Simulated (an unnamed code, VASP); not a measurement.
Two plane-wave programs on Cu3Ag2Ir6Rh

The input INCAR:

```
ALGO     = Fast           # electronic algorithm
EDIFF    = 1E-7           # SCF threshold, eV
ENCUT    = 520            # plane-wave cutoff, eV
GGA      = PE             # functional
ISIF     = 2              # what is computed and relaxed
ISMEAR   = 0              # smearing method
KPAR     = 4            
LASPH    = T              # aspherical terms in the spheres
LCHARG   = T              # write CHGCAR
LREAL    = F              # projectors in reciprocal space
LVHAR    = T            
LWAVE    = F              # write WAVECAR
NBANDS   = 74             # bands
NELM     = 80             # most SCF steps
PREC     = Accurate       # precision mode
SIGMA    = 0.1            # smearing width, eV
```

KPOINTS

```
k-points
0
Gamma
  7 7 5
```

The input POSCAR:

```
Cu3Ag2Ir6Rh
1.0
   -3.8442130000     -3.8552800000      0.0013550000
   -0.0093010000      3.8631120000      3.9494770000
   -3.8023080000      3.8145830000     -3.8916430000
Cu Rh Ag Ir
3 1 2 6
Direct
    0.3304650962      0.1595873203      0.6535705194
    0.6514972305      0.3193743457      0.3339558707
    0.1659857284      0.3185120697      0.3352189181
    0.8218842137      0.6532718521      0.6682040925
    0.5084518271      0.0245086953      0.9990509460
    0.0133924666      0.0242383945      0.9993540637
    0.8375843267      0.1787329296      0.6454322655
    0.5143515735      0.5303363994      0.0109934935
    0.0075185443      0.5174126033      0.9961792750
    0.3271416942      0.6488349827      0.6682370193
    0.6555176310      0.8149263894      0.3506447363
    0.1459809025      0.7939192206      0.3371433820
```

Input for the unnamed code:

```yaml
crystal:
  lattice:
    - [-3.844213, -3.85528, 0.001355]
    - [-0.009301, 3.863112, 3.949477]
    - [-3.802308, 3.814583, -3.891643]
  atoms:
    - { symbol: Cu, position: [0.3304650962, 0.1595873203, 0.6535705194] }
    - { symbol: Cu, position: [0.6514972305, 0.3193743457, 0.3339558707] }
    - { symbol: Cu, position: [0.1659857284, 0.3185120697, 0.3352189181] }
    - { symbol: Rh, position: [0.8218842137, 0.6532718521, 0.6682040925] }
    - { symbol: Ag, position: [0.5084518271, 0.0245086953, 0.999050946] }
    - { symbol: Ag, position: [0.0133924666, 0.0242383945, 0.9993540637] }
    - { symbol: Ir, position: [0.8375843267, 0.1787329296, 0.6454322655] }
    - { symbol: Ir, position: [0.5143515735, 0.5303363994, 0.0109934935] }
    - { symbol: Ir, position: [0.0075185443, 0.5174126033, 0.996179275] }
    - { symbol: Ir, position: [0.3271416942, 0.6488349827, 0.6682370193] }
    - { symbol: Ir, position: [0.655517631, 0.8149263894, 0.3506447363] }
    - { symbol: Ir, position: [0.1459809025, 0.7939192206, 0.337143382] }
basis:
  ecutwfc: 420
kpoints:
  mp_grid: { grid: [7, 7, 5] }
hamiltonian:
  xc: pbe
scf:
  occupations: { method: gaussian, width: 0.1 }
  n_extra_bands: 8
output:
  forces: true
  stress: true
  eigenvalues: true
  populations: true
  dos:
    method: { smearing: { sigma: 0.1, scheme: gaussian } }
    projected: true
    de: 0.02
```

Alike in both runs: task single point; functional PBE; k mesh 7 × 7 × 5; occupations gaussian, width 0.1 eV; no spin polarisation.

|  | VASP | unnamed code |
| --- | --- | --- |
| version | VASP 6.6.1 | unnamed code |
| potentials or method | VASP PAW PBE potentials, release 64 (Cu, Rh_pv, Ag, Ir) | scalar-relativistic, plane waves, PAW |
| plane-wave cutoff (eV) | 520 | 420 |
| valence electrons in the cell | 124 | 214 |

The unnamed code gave:

```
gap on the k mesh at the Fermi level (eV)                     : none
pressure (GPa)                                                : 0.0
traceless stress, the component that is largest in VASP (GPa) : 0.43
rms of the force components (eV/Å)                            : 0.055
```

Problem. Which values does VASP return?

Solution. gap on the k mesh at the Fermi level (eV): none; pressure (GPa): 0.2; traceless stress, the component that is largest in VASP (GPa): 0.37; rms of the force components (eV/Å): 0.057.

Atom by atom the forces differ by 0.007 eV/Å (rms over components). A gap of «none» marks a metal or a gap that the smearing closes. VASP's potentials hold 124 valence electrons a cell and the unnamed code's 214, so a difference there can come from the potentials and not from the codes.

Neither program's run includes spin-orbit coupling.

Cost of the runs:

- unnamed code: 42 s of wall time on 4 threads of an Intel Xeon Platinum 8559C (Emerald Rapids), started by `dft run input.yaml --threads 4 --pin off --max-ram 9216MiB --backend cpu --events-out ev --progress --plain --runs-dir out`.

Each run was timed once on a shared host, so it is rough. A run may also have computed things that aren't shown. The unnamed code was a development build. These times show the scale of the cost.
